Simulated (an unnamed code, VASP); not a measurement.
## Two plane-wave programs on Al2H3

```
Al H
1.0
     3.21776    0.00000    0.00000
    -1.60888    2.78666    0.00000
     0.00000    0.00000    4.93773
Al H
2 3
Direct
  0.33333 0.66667 0.22959
  0.66667 0.33333 0.77041
  0.00000 0.00000 0.00000
  0.33333 0.66667 0.63513
  0.66667 0.33333 0.36487
```

Change from the starting cell: species swapped into the Ga3Ni2 type (P-3m1, No. 164).

Alike in both runs: functional PBE; k mesh 12 × 12 × 8; occupations gaussian, width 0.1 eV; no spin polarisation.

The unnamed code relaxed the structure, and its values are those at the end. VASP's run is a single point on that final structure, the one shown.

```csv
,VASP,unnamed code
version,VASP 6.6.1,unnamed code
potentials or method,"VASP PAW PBE potentials, release 64 (Al, H)","scalar-relativistic, plane waves, PAW"
plane-wave cutoff (eV),520,420
valence electrons in the cell,9,9
```

VASP gave:

| Item | Value |
| --- | --- |
| gap on the k mesh at the Fermi level (eV) | none |
| pressure (GPa) | -0.1 |

**Question.** Estimate the unnamed code's values.

**Answer.** gap on the k mesh at the Fermi level (eV): none; pressure (GPa): 0.0.

A gap of «none» marks a metal or a gap that the smearing closes.

Time and hardware:

|  | unnamed code | VASP |
| --- | --- | --- |
| wall time | 37 s | not given |
| run on | 1 thread | 1 core |
| processor | Intel Xeon 6975P-C (Granite Rapids) | AMD EPYC 9R45 (Zen 5) |
| launch command | `dft run input.yaml --threads 1 --pin off --max-ram 2560MiB --backend cpu --events-out ev --progress --plain --runs-dir out` | `mpirun -np 1 vasp_std > vasp.out` |

Each run was timed once on a host shared with other jobs, which can slow it. The unnamed code's time covers its whole relaxation, of 13 steps. The unnamed code was a development build.
